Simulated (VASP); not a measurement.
# H15C3N2 in VASP: a series of runs, part 2 of 2

VASP 6.6.1. The steps go on from the part before.

## (3) Single point, r2SCAN

File POSCAR:

```
H15C3N2
1.0
    8.2504130000      0.0000000000      0.0000000000
    0.0000000000      8.2504130000      0.0000000000
    0.0000000000      0.0000000000      8.2504130000
C H N
6 30 4
Direct
    0.0846745490      0.1029645425      0.7292362213
    0.2461452536      0.1294844270      0.8070868695
    0.5980185477      0.3193658305      0.4024162184
    0.4668614771      0.1868270110      0.3970831521
    0.5005325188      0.4640373761      1.0195125989
    0.4502198860      0.5645414357      0.8719684699
    0.0237685071      0.2230433798      0.7048980457
    0.1010494869      0.0408464401      0.6068544690
    0.0052724633      0.0210534915      0.7951117114
    0.3128691861      0.0271743972      0.8619689705
    0.3335105770      0.1996384908      0.7283029347
    0.2257705160      0.2015414259      0.9145239153
    0.5385184960      0.4270089267      0.3645514473
    0.6227203414      0.3542974152      0.5302643637
    0.7061222269      0.3185295088      0.3307713202
    0.5070534045      0.0768082761      0.4631646925
    0.3592789840      0.2254432596      0.4652736778
    0.4235303130      0.1651432480      0.2716954897
    0.6113996960      0.5089927013      1.0759946199
    0.4096643404      0.4677584019      1.1155441552
    0.5205315176      0.3425283074      0.9793812746
    0.3365164871      0.5046777658      0.8215588723
    0.4101976471      0.6860626250      0.9094453817
    0.5426516224      0.5557418762      0.7799973165
    1.0059860034      0.5558994441      0.4862059633
    1.0716190814      0.3751206152      0.4498199060
    0.8895312271      0.4253847656      0.4342449281
    0.4434081058      0.9001488774      0.2106803623
    0.3332075619      0.8063353919      0.3352801854
    0.5249555386      0.7362298106      0.3146993975
   -0.0049936894      0.3077421700      0.1429746608
    0.0694753099      0.1361386394      0.1301753015
   -0.1093521015      0.1821484573      0.0622635497
    0.7764580997      0.8375944332      0.8659808909
    0.9257354753      0.7067161365      0.8246859884
    0.7883605342      0.6487432811      0.9509826963
    0.9805448527      0.4390446878      0.5097320583
    0.4214092070      0.7832941212      0.2533691344
   -0.0325801872      0.1910086198      0.1608283125
    0.8616295936      0.7464596015      0.9176873933
```

File INCAR.step1:

```
SYSTEM = H15C3N2
ALGO = Normal
EDIFF = 1E-5
ENCUT = 580
GGA = PE
GGA_COMPAT = .FALSE.
ISMEAR = -1
LASPH = .TRUE.
LCHARG = .FALSE.
LREAL = Auto
LWAVE = .TRUE.
NBANDS = 63
NELM = 120
PREC = Accurate
SIGMA = 0.02
```

File INCAR.step2:

```
SYSTEM = H15C3N2
ALGO = Normal
EDIFF = 1E-6
ENCUT = 580
GGA_COMPAT = .FALSE.
ISIF = 2
ISMEAR = -1
ISTART = 1
LASPH = .TRUE.
LCHARG = .FALSE.
LMIXTAU = .TRUE.
LREAL = Auto
LWAVE = .FALSE.
METAGGA = R2SCAN
NBANDS = 63
NELM = 120
PREC = Accurate
SIGMA = 0.02
```

File KPOINTS:

```
k-points
0
G
  1 1 1
  0 0 0
```

Potentials or basis: VASP PAW PBE potentials, release 64 (C, H, N).

On the command line:

```sh
cat potpaw_PBE.64/C/POTCAR potpaw_PBE.64/H/POTCAR potpaw_PBE.64/N/POTCAR > POTCAR
cp INCAR.step1 INCAR
mpirun -np 1 vasp_gam > vasp.out
cp INCAR.step2 INCAR
mpirun -np 1 vasp_gam > vasp.out
```

OUTCAR:

```text
SYSTEM = H15C3N2
   EDIFF = 1E-6
   ENCUT = 580
   ISIF = 2
   ISMEAR = -1
   ISTART = 1
   LASPH = .TRUE.
   LREAL = Auto
   METAGGA = R2SCAN
   NELM = 120
   PREC = Accurate

 ion  position               nearest neighbor table
   1  0.085  0.103  0.729-   9 1.09   7 1.13   8 1.14   2 1.50
   2  0.246  0.129  0.807-  12 1.08  10 1.10  11 1.13   1 1.50
   3  0.598  0.319  0.402-  13 1.06  15 1.07  14 1.11   4 1.54
   4  0.467  0.187  0.397-  17 1.10  18 1.11  16 1.11   3 1.54
   5  0.501  0.464  0.020-  21 1.07  20 1.09  19 1.09   6 1.53
   6  0.450  0.565  0.872-  24 1.08  23 1.10  22 1.14   5 1.53
   7  0.024  0.223  0.705-   1 1.13
   8  0.101  0.041  0.607-   1 1.14
   9  0.005  0.021  0.795-   1 1.09
  10  0.313  0.027  0.862-   2 1.10
  11  0.334  0.200  0.728-   2 1.13
  12  0.226  0.202  0.915-   2 1.08
[... 22 lines left out ...]
  35  0.926  0.707  0.825-  40 0.99
  36  0.788  0.649  0.951-  40 1.04
  37  0.981  0.439  0.510-  27 0.98  25 1.01  26 1.04
  38  0.421  0.783  0.253-  29 1.01  28 1.04  30 1.07
  39  0.967  0.191  0.161-  32 0.99  31 1.00  33 1.03
  40  0.862  0.746  0.918-  35 0.99  36 1.04  34 1.11

  LATTYP: Found a simple cubic cell.
 ALAT       =     8.2504130000

  Lattice vectors:

 A1 = (   8.2504130000,   0.0000000000,   0.0000000000)
 A2 = (   0.0000000000,   8.2504130000,   0.0000000000)
 A3 = (   0.0000000000,   0.0000000000,   8.2504130000)

Analysis of symmetry for initial positions (statically):
=====================================================================
 Subroutine PRICEL returns:
 Original cell was already a primitive cell.

 Routine SETGRP: Setting up the symmetry group for a
 simple cubic supercell.

 Subroutine GETGRP returns: Found  1 space group operations
 (whereof  1 operations were pure point group operations)
 out of a pool of 48 trial point group operations.

The static configuration has the point symmetry C_1 .

Analysis of symmetry for dynamics (positions and initial velocities):
=====================================================================
 Subroutine PRICEL returns:
 Original cell was already a primitive cell.

 Routine SETGRP: Setting up the symmetry group for a
 simple cubic supercell.

 Subroutine GETGRP returns: Found  1 space group operations
 (whereof  1 operations were pure point group operations)
 out of a pool of 48 trial point group operations.

The dynamic configuration has the point symmetry C_1 .

 Subroutine INISYM returns: Found  1 space group operations
 (whereof  1 operations are pure point group operations),
 and found     1 'primitive' translations

----------------------------------------------------------------------------------------

                                     Primitive cell

  volume of cell :     561.6000

  direct lattice vectors                    reciprocal lattice vectors
     8.250413000  0.000000000  0.000000000     0.121206054  0.000000000  0.000000000
     0.000000000  8.250413000  0.000000000     0.000000000  0.121206054  0.000000000
     0.000000000  0.000000000  8.250413000     0.000000000  0.000000000  0.121206054

  length of vectors
     8.250413000  8.250413000  8.250413000     0.121206054  0.121206054  0.121206054

  position of ions in fractional coordinates (direct lattice)
     0.084674549  0.102964542  0.729236221
     0.246145254  0.129484427  0.807086869
     0.598018548  0.319365830  0.402416218
     0.466861477  0.186827011  0.397083152
     0.500532519  0.464037376  0.019512599
     0.450219886  0.564541436  0.871968470
[... 32 lines left out ...]
     0.967419813  0.191008620  0.160828313
     0.861629594  0.746459601  0.917687393

  ion indices of the primitive-cell ions
   primitive index   ion index
                 1           1
                 2           2
                 3           3
                 4           4
                 5           5
                 6           6
[... 32 lines left out ...]
                39          39
                40          40

----------------------------------------------------------------------------------------

 KPOINTS: k-points

Automatic generation of k-mesh.
 Grid dimensions read from file:
 generate k-points for:    1    1    1

 Generating k-lattice:

  Cartesian coordinates                     Fractional coordinates (reciprocal lattice)
     0.121206054  0.000000000  0.000000000     1.000000000  0.000000000  0.000000000
     0.000000000  0.121206054  0.000000000     0.000000000  1.000000000  0.000000000
     0.000000000  0.000000000  0.121206054     0.000000000  0.000000000  1.000000000

  Length of vectors
     0.121206054  0.121206054  0.121206054

  Shift w.r.t. Gamma in fractional coordinates (k-lattice)
     0.000000000  0.000000000  0.000000000

 Subroutine IBZKPT returns following result:
 ===========================================

 Found      1 irreducible k-points:

 Following reciprocal coordinates:
            Coordinates               Weight
  0.000000  0.000000  0.000000      1.000000
   k-points           NKPTS =      1   k-points in BZ     NKDIM =      1   number of bands    NBANDS=     63
   number of dos      NEDOS =    301   number of ions     NIONS =     40
   total plane-waves  NPLWV = 343000
   dimension x,y,z NGX =    70 NGY =   70 NGZ =   70
   dimension x,y,z NGXF=   140 NGYF=  140 NGZF=  140
   ions per type =               6  30   4
   NGX,Y,Z   is equivalent  to a cutoff of  14.11, 14.11, 14.11 a.u.
   NGXF,Y,Z  is equivalent  to a cutoff of  28.21, 28.21, 28.21 a.u.
 SYSTEM =  H15C3N2
   PREC   = accura    normal or accurate (medium, high low for compatibility)
   ISTART =      1    job   : 0-new  1-cont  2-samecut
   ICHARG =      0    charge: 1-file 2-atom 10-const
   ISPIN  =      1    spin polarized calculation?
   LNONCOLLINEAR =      F non collinear calculations
   LSORBIT =      F    spin-orbit coupling
   LASPH  =      T    aspherical Exc in radial PAW
   ENCUT  =  580.0 eV  42.63 Ry    6.53 a.u.  16.20 16.20 16.20*2*pi/ulx,y,z
   NELM   =    120;   NELMIN=  2; NELMDL=  0     # of ELM steps
   EDIFF  = 0.1E-05   stopping-criterion for ELM
   LREAL  =      T    real-space projection
   EDIFFG = 0.1E-04   stopping-criterion for IOM
   NSW    =      0    number of steps for IOM
   IBRION =     -1    ionic relax: 0-MD 1-quasi-New 2-CG
   NFREE  =      0    steps in history (QN), initial steepest desc. (CG)
   ISIF   =      2    stress and relaxation
   ISYM   =      2    0-nonsym 1-usesym 2-fastsym
   POTIM  = 0.5000    time-step for ionic-motion
   TEBEG  =    0.0;   TEEND  =   0.0 temperature during run
   PSTRESS=    0.0 pullay stress
   NELECT =      74.0000    total number of electrons
   NUPDOWN=      -1.0000    fix difference up-down
   EMIN   =  10.00;   EMAX   =-10.00  energy-range for DOS
   EFERMI =   0.00;   METHOD = LEGACY
   ISMEAR =    -1;   SIGMA  =   0.02  broadening in eV -4-tet -1-fermi 0-gaus
   EFERMI_NEDOS =   21; number of points for ismear=-14 and -15
   IALGO  =     38    algorithm
   IMIX   =      4    mixing-type and parameters
     AMIX     =   0.40;   BMIX     =  1.00
     AMIX_MAG =   1.60;   BMIX_MAG =  1.00
  volume/ion in A,a.u.               =      14.04        94.75
  Fermi-wavevector in a.u.,A,eV,Ry     =   0.833060  1.574255  9.442297  0.693989
  Thomas-Fermi vector in A             =   1.946221
   LORBIT       =      0    0 simple, 1 ext, 2 COOP (PROOUT), +10 PAW based schemes
   METAGGA = R2SCAN    functional components
   LHFCALC =     F    Hartree Fock is set to
   AEXX    =    0.0000 exact exchange contribution
   IVDW    =     0    specifies the selected vdW correction
   LEPSILON=     F    determine dielectric tensor
   LRPA    =     F    only Hartree local field effects (RPA)
 non-spin polarized calculation
  energy-cutoff  :      580.00
  volume of cell :      561.60
 maximum number of plane-waves:      8923
 NGX is ok and might be reduce to    70

 number of electron      73.9999995 magnetization

 Free energy of the ion-electron system (eV)
  ---------------------------------------------------
  ext. energy  EPLUGINS =         0.00000000
  ---------------------------------------------------
  free energy    TOTEN  =      -207.98344519 eV

  energy without entropy =     -207.98344519  energy(sigma->0) =     -207.98344519

 E-fermi :  -3.9121     XC(G=0):  -5.2410

 val. band max:       -4.4391206599   @ k =   0.0000   0.0000   0.0000
 cond. band min:       0.5813242915   @ k =   0.0000   0.0000   0.0000
 fundamental gap:      5.0204449515
 Fermi energy:        -3.9121454003

 k-point     1 :       0.0000    0.0000    0.0000
  band No.  band energies     occupation
      1     -20.7169      2.00000
      2     -20.6034      2.00000
      3     -20.0789      2.00000
      4     -19.9909      2.00000
      5     -17.7244      2.00000
      6     -17.5655      2.00000
[... 41 lines left out ...]
     48       4.1567      0.00000
     49       4.2897      0.00000
 [bands above 49 left out]

------------------------ aborting loop because EDIFF is reached ----------------------------------------

  FORCE on cell =-STRESS in cart. coord.  units (eV):
  Direction    XX          YY          ZZ          XY          YZ          ZX
  --------------------------------------------------------------------------------------
  -------------------------------------------------------------------------------------
  Total       -2.5348611     -0.9154493     -1.8311684      1.9827196      3.4389008     -1.2769248
  in kB       -7.2316547     -2.6116671     -5.2241039      5.6564612      9.8107716     -3.6429132
  external PRESSURE =      -5.0224752 kB  Pullay stress =       0.0000000 kB

 VOLUME and BASIS-vectors are now :
 -----------------------------------------------------------------------------
  energy-cutoff  :      580.00
  volume of cell :      561.60
      direct lattice vectors                 reciprocal lattice vectors
     8.250413000  0.000000000  0.000000000     0.121206054  0.000000000  0.000000000
     0.000000000  8.250413000  0.000000000     0.000000000  0.121206054  0.000000000
     0.000000000  0.000000000  8.250413000     0.000000000  0.000000000  0.121206054

 POSITION                                       TOTAL-FORCE (eV/Angst)
 -----------------------------------------------------------------------------------
      0.69860      0.84950      6.01650        -0.337254     -0.288830     -2.224508
      2.03080      1.06830      6.65880         1.385329      0.679629      0.590608
      4.93390      2.63490      3.32010        -1.420617      0.753725      1.647477
      3.85180      1.54140      3.27610         0.482086     -0.248571      0.117073
      4.12960      3.82850      0.16099        -0.090533      0.836632      0.015484
      3.71450      4.65770      7.19410        -1.978634     -0.966564      0.516287
[... 32 lines left out ...]
      7.98161      1.57590      1.32690        -1.694395      0.667325     -0.525732
      7.10880      6.15860      7.57130        -3.145748      1.662279      0.266036
 -----------------------------------------------------------------------------------
    total drift:                               -0.001899     -0.000378     -0.001147

  FREE ENERGIE OF THE ION-ELECTRON SYSTEM (eV)
  ---------------------------------------------------
  free  energy   TOTEN  =      -207.9834451892 eV

  energy  without entropy=     -207.9834451891  energy(sigma->0) =     -207.98344519
```

Run time: 8.7 min. Hardware: 1 thread of Intel Xeon 8481C, shared host; peak memory 0.76 GiB.

Results:

```yaml
Free_energy: -207.9834 eV
Pressure: -0.5 GPa
Largest_force: 3.568 eV/Å
Band_gap_on_the_k_mesh: 5.02 eV
```

Forces in eV/Å, atoms in the order of the input:
```
C   -0.337 -0.289 -2.225
C    1.385  0.680  0.591
C   -1.421  0.754  1.647
C    0.482 -0.249  0.117
C   -0.091  0.837  0.015
C   -1.979 -0.967  0.516
H    0.376 -1.105  0.228
H   -0.232  0.662  0.938
H   -0.066  0.122  0.383
H   -0.385 -0.278 -0.792
H   -0.756 -0.612  0.644
H    0.064  0.723  0.331
H   -0.585  1.095 -0.644
H    0.419 -0.647 -0.439
H    0.498 -1.048 -0.297
H   -0.141  0.142 -0.806
H    0.178  0.256 -0.103
H    0.411 -0.276  0.509
H    0.133  0.026 -0.044
H   -0.093 -0.091 -0.161
H    0.166 -0.915  0.037
H    1.027  0.571  0.229
H    0.586 -0.078 -0.367
H    0.232  0.537 -0.357
H    0.570  0.730  0.252
H   -0.529  0.422  0.636
H   -1.618 -0.698 -0.795
H    0.479 -1.162  0.326
H   -0.045 -0.388  0.444
H   -1.554  1.122 -0.840
H    0.478  1.133  0.481
H    0.942 -0.969 -0.420
H    0.267 -0.801  0.466
H    1.887 -2.202  1.153
H    0.740 -0.403 -1.121
H    0.522  0.941 -0.323
N    1.707 -0.295 -0.056
N    1.122  0.390  0.109
N   -1.694  0.667 -0.526
N   -3.146  1.662  0.266
```

Caveat: the k points lie up to 0.76 Å⁻¹ apart; the atoms stand as in a frame of molecular dynamics; the PAW data sets were made with another functional, which shifts forces and pressure a little.
